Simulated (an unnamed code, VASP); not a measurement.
# ZnCl: VASP beside the unnamed code

```
CELL_PARAMETERS angstrom
3.45886 0.00000 0.00000
0.00000 3.45886 0.00000
0.00000 0.00000 3.45886
ATOMIC_POSITIONS crystal
Zn 0.00000 0.00000 0.00000
Cl 0.50000 0.50000 0.50000
```

Alike in both runs: task single point; functional LDA; k mesh 10 × 10 × 10; no spin polarisation.

```csv
,VASP,unnamed code
version,VASP 6.6.1,unnamed code
potentials or method,"VASP PAW LDA potentials, release 64 (Zn, Cl)",PAW plane waves
plane-wave cutoff (eV),500,420
occupations,"fermi-dirac, width 0.1 eV",fermi-dirac
valence electrons in the cell,19,19
```

|  | VASP | unnamed code | unnamed code less VASP |
| --- | --- | --- | --- |
| pressure (GPa) | -6.6 | -6.6 | -0.03 |

LDA's correlation is that of Perdew and Zunger in VASP and of Perdew and Wang (1992) in the unnamed code.
